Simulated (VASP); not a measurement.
Write the native input for VASP 6.6.1 that does the following.

```
Task                   : relaxation of cell and atoms
Functional             : revPBE
Potentials or basis    : VASP PAW PBE potentials, release 64 (Fe)
Cutoff                 : 600 eV
k mesh                 : 13 × 13 × 13, shifted
Occupations            : fermi-dirac, width 0.02 eV
Spin                   : collinear spin, ferromagnetic start
Starting moments       : [3.5] μB
Target pressure        : 40 GPa
Dipole correction      : no
Further INCAR settings : ALGO = Normal; EDIFF = 1e-07; IBRION = 2; EDIFFG = -0.01; NSW = 80; ISIF = 3
```

The structure of Fe lies in POSCAR:

```
Fe
1.0
   -1.4430000000      1.4430000000      1.4430000000
    1.4430000000     -1.4430000000      1.4430000000
    1.4430000000      1.4430000000     -1.4430000000
Fe
1
Direct
    0.0000000000      0.0000000000      0.0000000000
```

One way to write it, as run:

INCAR

```
SYSTEM = Fe
PREC = Accurate
ENCUT = 600
EDIFF = 1E-7
ISMEAR = -1
SIGMA = 0.02
LREAL = .False.
LASPH = .True.
NELM = 200
ALGO = Normal
ISIF = 3
LWAVE = .False.
LCHARG = .False.
ISPIN = 2
MAGMOM = 3.5
LORBIT = 11
LMAXMIX = 4
GGA = RE
IBRION = 2
NSW = 80
EDIFFG = -0.01
PSTRESS = 400.0
GGA_COMPAT = .False.
NELMIN = 4
```

KPOINTS

```
Automatic mesh
0
Gamma
  13 13 13
  0.5 0.5 0.5
```

Potentials or basis: VASP PAW PBE potentials, release 64 (Fe).

The run is started by

```sh
$ cat potpaw_PBE.64/Fe/POTCAR > POTCAR
$ mpirun -np 1 vasp_std > vasp.out
```

Results of the run:

- Relaxed volume: 9.93 Å³/atom
- Relaxed cell: a = 2.345 Å, b = 2.345 Å, c = 2.345 Å, α = 109.47°, β = 109.47°, γ = 109.47°
- Space group after relaxing (to 0.1 Å): Im-3m (No. 229)
- Energy change on relaxing (the run minimises the enthalpy): +180.1 meV/atom
- Ionic steps: 5
- Pressure after relaxing: 40.1 GPa
- Band gap on the k mesh: zero (filled and empty bands overlap)
- Net moment: 1.98 μB per cell
- Site moments: Fe +1.95 μB
- Valence electrons inside the program's atomic spheres: Fe 7.59

Caveat: the cell is relaxed towards a set pressure, so the run minimises the enthalpy, not the energy; the volume moved by over 15 % at a fixed basis, so the end points are rough; the PAW data sets were made with another functional, which shifts forces and pressure a little.

Wall time 88 s on 1 thread of Intel Xeon 8481C, on a shared host, peak memory 0.16 GiB.
